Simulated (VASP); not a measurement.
Here is a VASP 6.6.1 calculation.

The input INCAR:

```
SYSTEM = Fe
AGGAC = 1.0
AGGAX = 1.0
ALDAC = 0.0
ALDAX = 1.0
ALGO = Normal
EDIFF = 1E-6
ENCUT = 520
GGA = B5
ISIF = 2
ISMEAR = -1
LASPH = .TRUE.
LCHARG = .TRUE.
LELF = .TRUE.
LREAL = .FALSE.
LVHAR = .TRUE.
LWAVE = .FALSE.
NBANDS = 15
NELM = 100
PREC = Accurate
SIGMA = 0.1
```

The input KPOINTS:

```
k-points
0
G
  16 16 9
  0 0 0
```

POSCAR

```
Fe
1.0
    2.4280806207      0.0000000000      0.0000000000
   -1.2140403104      2.1027795000      0.0000000000
    0.0000000000      0.0000000000      3.8291374047
Fe
2
Direct
    0.3333333333      0.6666666667      0.2500000000
    0.6666666667      0.3333333333      0.7500000000
```

Potentials or basis: VASP PAW PBE potentials, release 64 (Fe).

Command:

```sh
$ cat potpaw_PBE.64/Fe/POTCAR > POTCAR
$ mpirun -np 1 vasp_std > vasp.out
```

(1) What does it give for the pressure?

(2) Estimate the band gap on the k mesh.

Results:

(1) 25.9 GPa.

(2) zero (bands 8 and 9 overlap by 1.99 eV).

Caveat: the cell stands under pressure; the PAW data sets were made with another functional, which shifts forces and pressure a little; the run has no spin polarisation.

Time and hardware: the BLYP single point behind this (2 atoms in its input) took 28 s (wall time) on one MPI rank of Intel Xeon 6975P-C (Granite Rapids). The host was shared with other jobs, which can slow a run.
